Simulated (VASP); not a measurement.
A run of VASP 6.6.1 is set up as follows.

INCAR

```
PREC     = Accurate       # precision mode
ENCUT    = 520            # plane-wave cutoff, eV
EDIFF    = 1E-7           # SCF threshold, eV
ISMEAR   = 0              # smearing method
SIGMA    = 0.02           # smearing width, eV
LREAL    = F              # projectors in reciprocal space
LASPH    = T              # aspherical terms in the spheres
NELM     = 100            # most SCF steps
ALGO     = Normal         # electronic algorithm
ISIF     = 2              # what is computed and relaxed
LWAVE    = F              # write WAVECAR
LCHARG   = F              # write CHGCAR
GGA      = PE             # functional
NBANDS   = 35             # bands
```

Contents of KPOINTS:

```
Automatic mesh
0
Gamma
  12 12 2
```

Contents of POSCAR:

```
WSe2
1.0
    3.3541965461      0.0000000000      0.0000000000
   -1.6770982730      2.9048194182      0.0000000000
    0.0000000000      0.0000000000     14.9535579759
W Se
2 4
Direct
    0.6666666667      0.3333333333      0.7500000000
    0.3333333333      0.6666666667      0.2500000000
    0.3333333333      0.6666666667      0.8615431190
    0.6666666667      0.3333333333      0.3615431190
    0.3333333333      0.6666666667      0.6384568810
    0.6666666667      0.3333333333      0.1384568810
```

Potentials or basis: VASP PAW PBE potentials, release 64 (W_sv, Se).

Run with:

```bash
$ cat potpaw_PBE.64/W_sv/POTCAR potpaw_PBE.64/Se/POTCAR > POTCAR
$ mpirun -np 1 vasp_std > vasp.out
```

Problem. Predict the band gap on the k mesh.

Solution. 1.38 eV (least direct gap 1.41 eV).

Problem. Estimate the largest force.

Solution. 0.010 eV/Å.

Problem. What does it give for the pressure?

Solution. -1.1 GPa.

Forces in eV/Å, atoms in the order of the input:
```
W    0.000  0.000  0.000
W    0.000  0.000  0.000
Se   0.000  0.000  0.010
Se   0.000  0.000  0.010
Se   0.000  0.000 -0.010
Se   0.000  0.000 -0.010
```

Caveat: the cell differs from its parent crystal (biaxial strain in the a-b plane: +1.0 %); spin-orbit coupling is left out, which moves the levels of the heavy elements; this functional lacks dispersion, which binds layers or chains, so the pressure and a relaxed spacing across them are unreliable. A k mesh can miss the band edges.

The PBE single point behind this (6 atoms in its input) took 7.5 min of wall time on one MPI rank of virtual AMD Turin. The host was shared, so the time is rough.
